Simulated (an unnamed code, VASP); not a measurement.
BN: VASP beside the unnamed code

```
CELL_PARAMETERS angstrom
2.54400 0.00000 0.00000
-1.27200 2.20317 0.00000
0.00000 0.00000 4.20774
ATOMIC_POSITIONS crystal
B 0.66667 0.33333 0.00020
B 0.33333 0.66667 0.50020
N 0.66667 0.33333 0.37480
N 0.33333 0.66667 0.87480
```

Alike in both runs: functional r2SCAN; k mesh 8 × 8 × 5; no spin polarisation.

The unnamed code relaxed the structure, and its values are those at the end. VASP's run is a single point on that final structure, the one shown.

```csv
,VASP,unnamed code
version,VASP 6.6.1,unnamed code
potentials or method,"VASP PAW PBE potentials, release 64 (B_h, N_h)","scalar-relativistic, plane waves, PAW"
plane-wave cutoff (eV),1460,500
occupations,"gaussian, width 0.01 eV",fixed
valence electrons in the cell,16,16
```

|  | VASP | unnamed code | unnamed code less VASP |
| --- | --- | --- | --- |
| pressure (GPa) | -0.5 | 0.0 | +0.52 |

VASP's potentials were made for PBE, not for r2SCAN.

How long it took:

- unnamed code: 5.8 s of wall time on 2 threads of an Intel Xeon at 2.3 GHz, started by `dft run input.yaml --threads 2 --pin off --max-ram 8192MiB --backend cpu --events-out ev --progress --plain --runs-dir out`.

Each time is that of a single run on a shared host, so it is rough. The unnamed code's time covers its whole relaxation, of 6 steps. The unnamed code was a development build. These times show the scale of the cost.
